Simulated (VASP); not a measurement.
# CoH4 (P4/mmm) in VASP: a series of runs

CoH4 is run at these levels: PBE; tasks: single point, relaxation of cell and atoms.

All numbers are computed with VASP 6.6.1; they aren't measurements. Logs are shortened: lines on timing, memory, paths and dates and some standing lists are left out, and cuts for length are marked.

## (1) The cell of the first run

Symmetry: P4/mmm, No. 123, tetragonal system. Conventional cell: a = 4.926 Å, b = 4.926 Å, c = 2.273 Å, α = 90.00°, β = 90.00°, γ = 90.00°. Within 2.3 Å of Co (site symmetry 4/mmm) lie 8 H at 1.63 Å and 2 Co at 2.27 Å. H (site symmetry m2m) has 2 Co at 1.63 Å and 5 H at 1.66 to 2.34 Å within 2.4 Å.

The cell was generated, and may not be a known phase.

## (2) Single point, PBE

File INCAR:

```
PREC = Accurate
ENCUT = 520
EDIFF = 1E-7
ISMEAR = 0
SIGMA = 0.1
LREAL = F
LASPH = T
NELM = 80
ALGO = Normal
ISIF = 2
LWAVE = F
LCHARG = T
GGA = PE
LELF = T
LVHAR = T
NBANDS = 14
```

File KPOINTS:

```
regular mesh
0
Gamma
  6 6 14
```

File POSCAR:

```
CoH4
1.0
    4.9259356102      0.0000000000      0.0000000000
    0.0000000000      4.9259356102      0.0000000000
    0.0000000000      0.0000000000      2.2732405890
Co H
1 4
Direct
    0.5000000000      0.5000000000      0.5000000000
    0.6682120152      0.6682120152      0.0000000000
    0.3317879848      0.3317879848      0.0000000000
    0.3317879848      0.6682120152      0.0000000000
    0.6682120152      0.3317879848      0.0000000000
```

Potentials or basis: VASP PAW PBE potentials, release 64 (Co, H).

Launch:

```sh
cat potpaw_PBE.64/Co/POTCAR potpaw_PBE.64/H/POTCAR > POTCAR
mpirun -np 1 vasp_std > vasp.out
```

OUTCAR:

```text
PREC = Accurate
   ENCUT = 520
   EDIFF = 1E-7
   ISMEAR = 0
   LREAL = F
   LASPH = T
   NELM = 80
   ISIF = 2
   GGA = PE

 ion  position               nearest neighbor table
   1  0.500  0.500  0.500-   2 1.63   3 1.63   4 1.63   5 1.63   2 1.63   3 1.63   4 1.63   5 1.63

   2  0.668  0.668  0.000-   1 1.63   1 1.63
   3  0.332  0.332  0.000-   1 1.63   1 1.63
   4  0.332  0.668  0.000-   1 1.63   1 1.63
   5  0.668  0.332  0.000-   1 1.63   1 1.63

  LATTYP: Found a simple tetragonal cell.
 ALAT       =     4.9259356102
 C/A-ratio  =     0.4614840243

  Lattice vectors:

 A1 = (   4.9259356102,   0.0000000000,   0.0000000000)
 A2 = (   0.0000000000,   4.9259356102,   0.0000000000)
 A3 = (   0.0000000000,   0.0000000000,   2.2732405890)

Analysis of symmetry for initial positions (statically):
=====================================================================
 Subroutine PRICEL returns:
 Original cell was already a primitive cell.

 Routine SETGRP: Setting up the symmetry group for a
 simple tetragonal supercell.

 Subroutine GETGRP returns: Found 16 space group operations
 (whereof 16 operations were pure point group operations)
 out of a pool of 16 trial point group operations.

The static configuration has the point symmetry D_4h.

Analysis of symmetry for dynamics (positions and initial velocities):
=====================================================================
 Subroutine PRICEL returns:
 Original cell was already a primitive cell.

 Routine SETGRP: Setting up the symmetry group for a
 simple tetragonal supercell.

 Subroutine GETGRP returns: Found 16 space group operations
 (whereof 16 operations were pure point group operations)
 out of a pool of 16 trial point group operations.

The dynamic configuration has the point symmetry D_4h.

 Subroutine INISYM returns: Found 16 space group operations
 (whereof 16 operations are pure point group operations),
 and found     1 'primitive' translations

----------------------------------------------------------------------------------------

                                     Primitive cell

  volume of cell :      55.1598

  direct lattice vectors                    reciprocal lattice vectors
     4.925935610  0.000000000  0.000000000     0.203007120  0.000000000  0.000000000
     0.000000000  4.925935610  0.000000000     0.000000000  0.203007120  0.000000000
     0.000000000  0.000000000  2.273240589     0.000000000  0.000000000  0.439900644

  length of vectors
     4.925935610  4.925935610  2.273240589     0.203007120  0.203007120  0.439900644

  position of ions in fractional coordinates (direct lattice)
     0.500000000  0.500000000  0.500000000
     0.668212015  0.668212015  0.000000000
     0.331787985  0.331787985  0.000000000
     0.331787985  0.668212015  0.000000000
     0.668212015  0.331787985  0.000000000

  ion indices of the primitive-cell ions
   primitive index   ion index
                 1           1
                 2           2
                 3           3
                 4           4
                 5           5

----------------------------------------------------------------------------------------

 KPOINTS: regular mesh

Automatic generation of k-mesh.
 Grid dimensions read from file:
 generate k-points for:    6    6   14

 Generating k-lattice:

  Cartesian coordinates                     Fractional coordinates (reciprocal lattice)
     0.033834520  0.000000000  0.000000000     0.166666667  0.000000000  0.000000000
     0.000000000  0.033834520  0.000000000     0.000000000  0.166666667  0.000000000
     0.000000000  0.000000000  0.031421475     0.000000000  0.000000000  0.071428571

  Length of vectors
     0.033834520  0.033834520  0.031421475

  Shift w.r.t. Gamma in fractional coordinates (k-lattice)
     0.000000000  0.000000000  0.000000000

 Subroutine IBZKPT returns following result:
 ===========================================

 Found     80 irreducible k-points:

 Following reciprocal coordinates:
            Coordinates               Weight
  0.000000  0.000000  0.000000      1.000000
  0.166667  0.000000  0.000000      4.000000
  0.333333  0.000000  0.000000      4.000000
  0.500000  0.000000  0.000000      2.000000
  0.166667  0.166667  0.000000      4.000000
  0.333333  0.166667  0.000000      8.000000
[... 16 lines left out ...]
  0.333333  0.000000  0.142857      8.000000
  0.500000  0.000000  0.142857      4.000000
 [... further k-points ...]
   k-points           NKPTS =     80   k-points in BZ     NKDIM =     80   number of bands    NBANDS=     14
   number of dos      NEDOS =    301   number of ions     NIONS =      5
   total plane-waves  NPLWV =  28800
   dimension x,y,z NGX =    40 NGY =   40 NGZ =   18
   dimension x,y,z NGXF=    80 NGYF=   80 NGZF=   36
   ions per type =               1   4
   NGX,Y,Z   is equivalent  to a cutoff of  13.50, 13.50, 13.16 a.u.
   NGXF,Y,Z  is equivalent  to a cutoff of  27.00, 27.00, 26.33 a.u.
 SYSTEM =  unknown system
   PREC   = accura    normal or accurate (medium, high low for compatibility)
   ISTART =      0    job   : 0-new  1-cont  2-samecut
   ICHARG =      2    charge: 1-file 2-atom 10-const
   ISPIN  =      1    spin polarized calculation?
   LNONCOLLINEAR =      F non collinear calculations
   LSORBIT =      F    spin-orbit coupling
   LASPH  =      T    aspherical Exc in radial PAW
   ENCUT  =  520.0 eV  38.22 Ry    6.18 a.u.   9.16  9.16  4.23*2*pi/ulx,y,z
   NELM   =     80;   NELMIN=  2; NELMDL= -5     # of ELM steps
   EDIFF  = 0.1E-06   stopping-criterion for ELM
   LREAL  =      F    real-space projection
   EDIFFG = 0.1E-05   stopping-criterion for IOM
   NSW    =      0    number of steps for IOM
   IBRION =     -1    ionic relax: 0-MD 1-quasi-New 2-CG
   NFREE  =      0    steps in history (QN), initial steepest desc. (CG)
   ISIF   =      2    stress and relaxation
   ISYM   =      2    0-nonsym 1-usesym 2-fastsym
   POTIM  = 0.5000    time-step for ionic-motion
   TEBEG  =    0.0;   TEEND  =   0.0 temperature during run
   PSTRESS=    0.0 pullay stress
   NELECT =      13.0000    total number of electrons
   NUPDOWN=      -1.0000    fix difference up-down
   EMIN   =  10.00;   EMAX   =-10.00  energy-range for DOS
   EFERMI =   0.00;   METHOD = LEGACY
   ISMEAR =     0;   SIGMA  =   0.10  broadening in eV -4-tet -1-fermi 0-gaus
   EFERMI_NEDOS =   21; number of points for ismear=-14 and -15
   IALGO  =     38    algorithm
   IMIX   =      4    mixing-type and parameters
     AMIX     =   0.40;   BMIX     =  1.00
     AMIX_MAG =   1.60;   BMIX_MAG =  1.00
  volume/ion in A,a.u.               =      11.03        74.45
  Fermi-wavevector in a.u.,A,eV,Ry     =   1.011226  1.910940 13.913025  1.022578
  Thomas-Fermi vector in A             =   2.144263
   LORBIT       =      0    0 simple, 1 ext, 2 COOP (PROOUT), +10 PAW based schemes
   GGA     = PE    functional components
   LHFCALC =     F    Hartree Fock is set to
   AEXX    =    0.0000 exact exchange contribution
   IVDW    =     0    specifies the selected vdW correction
   LEPSILON=     F    determine dielectric tensor
   LRPA    =     F    only Hartree local field effects (RPA)
 non-spin polarized calculation
 Gauss-broadening in eV      SIGMA  =   0.10
  energy-cutoff  :      520.00
  volume of cell :       55.16
 maximum number of plane-waves:      1520
 NGX is ok and might be reduce to    40
   NGX = 19   NGY = 19   NGZ =  9

 number of electron      12.9999998 magnetization

 Free energy of the ion-electron system (eV)
  ---------------------------------------------------
  ext. energy  EPLUGINS =         0.00000000
  ---------------------------------------------------
  free energy    TOTEN  =       -19.14293231 eV

  energy without entropy =      -19.13634274  energy(sigma->0) =      -19.13963752

 E-fermi :  -0.7016     XC(G=0):  -6.9446

 val. band max:       -0.7051401653   @ k =   0.3333   0.1667   0.1429
 cond. band min:      -0.6905636726   @ k =   0.5000   0.5000   0.1429
 fundamental gap:      0.0145764927
 Fermi energy:        -0.7015596067

 k-point     1 :       0.0000    0.0000    0.0000
  band No.  band energies     occupation
      1     -10.3131      2.00000
      2      -4.5053      2.00000
      3      -4.5053      2.00000
      4      -3.9543      2.00000
      5      -3.6901      2.00000
      6      -2.1261      2.00000
      7      -1.1593      2.00000
      8      -1.1593      2.00000
      9       3.9917      0.00000
     10       4.3856      0.00000
     11       5.4613      0.00000
     12       9.4048      0.00000
     13       9.4048      0.00000
     14      12.1125      0.00000

 k-point     2 :       0.1667    0.0000    0.0000
  band No.  band energies     occupation
      1     -10.2811      2.00000
      2      -4.7094      2.00000
      3      -4.4751      2.00000
      4      -3.9753      2.00000
      5      -3.6276      2.00000
      6      -2.0926      2.00000
      7      -1.1595      2.00000
      8      -1.1593      2.00000
      9       4.1577      0.00000
     10       4.2535      0.00000
     11       5.6844      0.00000
     12       8.6859      0.00000
     13      10.0364      0.00000
     14      13.1332      0.00000

 k-point     3 :       0.3333    0.0000    0.0000
  band No.  band energies     occupation
      1     -10.2143      2.00000
      2      -5.0482      2.00000
      3      -4.4040      2.00000
      4      -4.0279      2.00000
      5      -3.5567      2.00000
      6      -2.0356      2.00000
      7      -1.1598      2.00000
      8      -1.1592      2.00000
      9       3.7797      0.00000
     10       4.8570      0.00000
     11       6.0229      0.00000
     12       8.0772      0.00000
     13      11.5819      0.00000
     14      12.4615      0.00000

 k-point     4 :       0.5000    0.0000    0.0000
  band No.  band energies     occupation
      1     -10.1792      2.00000
      2      -5.1992      2.00000
      3      -4.3584      2.00000
      4      -4.0640      2.00000
      5      -3.5337      2.00000
      6      -2.0109      2.00000
      7      -1.1600      2.00000
      8      -1.1592      2.00000
      9       3.6171      0.00000
     10       5.5681      0.00000
     11       5.5696      0.00000
     12       8.4255      0.00000
     13      11.1829      0.00000
     14      12.9982      0.00000

 k-point     5 :       0.1667    0.1667    0.0000
  band No.  band energies     occupation
      1     -10.2496      2.00000
      2      -4.7039      2.00000
      3      -4.6431      2.00000
      4      -4.0013      2.00000
      5      -3.5669      2.00000
      6      -2.0614      2.00000
      7      -1.1594      2.00000
      8      -1.1594      2.00000
      9       3.7426      0.00000
     10       4.7170      0.00000
     11       5.9099      0.00000
[... 276 lines left out ...]
 k-point    22 :       0.1667    0.0000    0.1429
  band No.  band energies     occupation
      1      -9.6762      2.00000
      2      -5.0521      2.00000
      3      -4.9109      2.00000
      4      -3.6276      2.00000
      5      -3.2088      2.00000
      6      -1.9405      2.00000
      7      -0.5588      0.04344
      8      -0.4425      0.00025
      9       4.1314      0.00000
     10       4.7633      0.00000
     11       6.1713      0.00000
     12       9.2947      0.00000
     13      10.6456      0.00000
     14      13.5546      0.00000

 k-point    23 :       0.3333    0.0000    0.1429
  band No.  band energies     occupation
      1      -9.6080      2.00000
      2      -5.2799      2.00000
      3      -4.8664      2.00000
      4      -3.6764      2.00000
      5      -3.1428      2.00000
      6      -1.8925      2.00000
      7      -0.7304      1.31692
      8      -0.4016      0.00002
      9       3.7955      0.00000
     10       5.4124      0.00000
     11       6.6208      0.00000
     12       8.6080      0.00000
     13      12.0310      0.00000
     14      12.8608      0.00000

 k-point    24 :       0.5000    0.0000    0.1429
  band No.  band energies     occupation
      1      -9.5722      2.00000
      2      -5.3896      2.00000
      3      -4.8428      2.00000
      4      -3.7023      2.00000
      5      -3.1147      2.00000
      6      -1.8667      2.00000
      7      -0.8088      1.87062
      8      -0.3803      0.00001
      9       3.6448      0.00000
     10       6.0099      0.00000
     11       6.3305      0.00000
     12       8.9875      0.00000
     13      11.5651      0.00000
     14      13.1994      0.00000

 [... further k-points ...]
[... 5 lines left out ...]
  --------------------------------------------------------------------------------------
  -------------------------------------------------------------------------------------
  Total       -0.0560265     -0.0560265     -0.0869093      0.0000000      0.0000000      0.0000000
  in kB       -1.6273505     -1.6273505     -2.5243758      0.0000000      0.0000000      0.0000000
  external PRESSURE =      -1.9263589 kB  Pullay stress =       0.0000000 kB

 VOLUME and BASIS-vectors are now :
 -----------------------------------------------------------------------------
  energy-cutoff  :      520.00
  volume of cell :       55.16
      direct lattice vectors                 reciprocal lattice vectors
     4.925935610  0.000000000  0.000000000     0.203007120  0.000000000  0.000000000
     0.000000000  4.925935610  0.000000000     0.000000000  0.203007120  0.000000000
     0.000000000  0.000000000  2.273240589     0.000000000  0.000000000  0.439900644

 POSITION                                       TOTAL-FORCE (eV/Angst)
 -----------------------------------------------------------------------------------
      2.46297      2.46297      1.13662         0.000000      0.000000     -0.000000
      3.29157      3.29157      0.00000        -0.005088     -0.005088      0.000000
      1.63437      1.63437      0.00000         0.005088      0.005088     -0.000000
      1.63437      3.29157      0.00000         0.005088     -0.005088     -0.000000
      3.29157      1.63437      0.00000        -0.005088      0.005088      0.000000
 -----------------------------------------------------------------------------------
    total drift:                               -0.000000     -0.000000     -0.000000

  FREE ENERGIE OF THE ION-ELECTRON SYSTEM (eV)
  ---------------------------------------------------
  free  energy   TOTEN  =       -19.1429323136 eV

  energy  without entropy=      -19.1363427361  energy(sigma->0) =      -19.13963752
```

It took 73 s on 1 thread of Intel Xeon 8259CL, shared host; peak memory 0.21 GiB.

What came out:

```yaml
Free_energy: -19.1429 eV
Pressure: -0.2 GPa
Largest_force: 0.007 eV/Å
Band_gap_on_the_k_mesh: zero (an odd number of electrons rules out a gap without spin polarisation)
```

Forces in eV/Å, atoms in the order of the input:
```
Co   0.000  0.000  0.000
H   -0.005 -0.005  0.000
H    0.005  0.005  0.000
H    0.005 -0.005  0.000
H   -0.005  0.005  0.000
```

Caveat: the run has no spin polarisation. Spin polarisation is off, so any magnetic state and its effect on volume and gap are missing.

(Part 1 of 2 ends here.)
